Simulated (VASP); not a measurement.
Ni:

```xyz
1
Lattice="0.0000 1.7104 1.7104 1.7104 0.0000 1.7104 1.7104 1.7104 0.0000" Properties=species:S:1:pos:R:3 pbc="T T T"
Ni    0.0000    0.0000    0.0000
```

Program: VASP 6.6.1. Alike in all runs: task single point; level LDA; potentials or basis VASP PAW LDA potentials, release 64 (Ni); no spin polarisation; cell as given; k mesh 16 × 16 × 16; cutoff (eV) 600.

**Question.** Order these runs on this cell by their pressure, lowest first.
A. smearing fermi-dirac 1 eV
B. smearing gaussian 0.6 eV
C. smearing gaussian 0.03 eV

**Answer.** C (-0.8 GPa), B (1.5 GPa), A (22.6 GPa).

Caveats: the run has no spin polarisation; so wide a smearing shifts energies and pressures (at least some runs); the cell stands under pressure (at least some runs).

Run times: 3 timed runs behind this (LDA single point) needed 14 to 20 s of wall time each, on one MPI rank of Intel Xeon (Emerald Rapids) or Intel Xeon 8481C. The hosts were shared, so the times are rough.
